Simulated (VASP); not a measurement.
Write the native input for VASP 6.6.1 that does the following.

```
Task                   : single point
Functional             : PBE
Dispersion             : D3(BJ)
Potentials or basis    : VASP PAW PBE potentials, release 64 (Ta_pv, Li_sv)
Cutoff                 : 520 eV
k mesh                 : 3 × 3 × 3
Occupations            : gaussian, width 0.05 eV
Spin                   : no spin polarisation
Dipole correction      : no
Further INCAR settings : LREAL = Auto; ALGO = Normal; EDIFF = 1e-06; NBANDS = 104
```

The structure of LiTa16 (a cell with a defect) lies in POSCAR:

```
LiTa16
1.0
    6.6200000000      0.0000000000      0.0000000000
    0.0000000000      6.6200000000      0.0000000000
    0.0000000000      0.0000000000      6.6200000000
Ta Li
16 1
Direct
   -0.0019157100      0.0022457704      0.0002802115
    0.4883179758      0.0056669184      0.0003711480
   -0.0019117825      0.4976589124      0.0002790030
    0.0243533233      0.0404057402      0.5002033233
    0.2622193353      0.2499341390      0.2445540785
    0.4883226586      0.4942409366      0.0003725076
    0.5086768882     -0.0069829305      0.5003031722
    0.7524984894      0.2499501511      0.2479250755
    0.0244255287      0.4594241692      0.5002016616
    0.2419084592      0.7499463746      0.2572935045
    0.2622000000      0.2499327795      0.7559687311
    0.5086549849      0.5068584592      0.5003037764
    0.7263648036      0.7499643505      0.2099990937
    0.7524862538      0.2499512085      0.7526135952
    0.2420208459      0.7499459215      0.7434037764
    0.7259808157      0.7499660121      0.7909590634
    0.8752924471      0.7498613293      0.5007598187
```

These files were run (other wordings do the same):

INCAR

```
PREC = Accurate ; ENCUT = 520
EDIFF = 1E-6 ; ISMEAR = 0
SIGMA = 0.05 ; LREAL = Auto
LASPH = True ; NELM = 60
ALGO = Normal ; ISIF = 2
LWAVE = False ; LCHARG = False
GGA = PE ; IVDW = 12
NBANDS = 104
```

KPOINTS

```
regular mesh
0
Gamma
  3 3 3
```

Potentials or basis: VASP PAW PBE potentials, release 64 (Ta_pv, Li_sv).

The run is started by

```bash
$ cat potpaw_PBE.64/Ta_pv/POTCAR potpaw_PBE.64/Li_sv/POTCAR > POTCAR
$ mpirun -np 1 vasp_std > vasp.out
```

It gave:

| Item | Value |
| --- | --- |
| Largest force | 0.013 eV/Å |
| Band gap on the k mesh | zero (an odd number of electrons rules out a gap without spin polarisation) |
| Dispersion energy per atom | -0.661 eV |

Caveat: spin-orbit coupling is left out, which moves the levels of the heavy elements.

It took 7.4 min on 1 thread of Intel(R) Xeon(R) 6975P-C (Granite Rapids) (shared host), peak memory 0.51 GiB.
